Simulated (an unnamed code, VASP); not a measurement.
# Two plane-wave programs on CuI

```
CELL_PARAMETERS angstrom
0.00000 3.01204 3.01204
3.01204 0.00000 3.01204
3.01204 3.01204 0.00000
ATOMIC_POSITIONS crystal
Cu 0.25000 0.25000 0.25000
I 0.00000 0.00000 0.00000
```

Alike in both runs: task single point; functional PBE; k mesh 6 × 6 × 6; no spin polarisation.

|  | VASP | unnamed code |
| --- | --- | --- |
| version | VASP 6.6.1 | unnamed code |
| potentials or method | VASP PAW PBE potentials, release 64 (Cu, I) | plane waves |
| plane-wave cutoff (eV) | 520 | 420 |
| occupations | methfessel-paxton of order 1, width 0.001 eV | cold, width 0.001 eV |
| valence electrons in the cell | 18 | 36 |

```csv
,VASP,unnamed code,unnamed code less VASP
gap on the k mesh at the Fermi level (eV),1.19,1.17,-0.023
pressure (GPa),1.2,1.2,-0.03
```

VASP's potentials hold 18 valence electrons a cell and the unnamed code's 36, so a difference there can come from the potentials and not from the codes.

Neither program's run includes spin-orbit coupling.

Time and hardware:

- unnamed code: 1.3 s of wall time on 4 threads of an Arm Neoverse N1, started by `dft run input.yaml --threads 4 --pin off --max-ram 3686MiB --backend cpu --events-out ev --progress --plain --runs-dir out`.

Each run was timed once on a shared host, so it is rough. A run may also have computed things that aren't shown. The unnamed code was a development build.
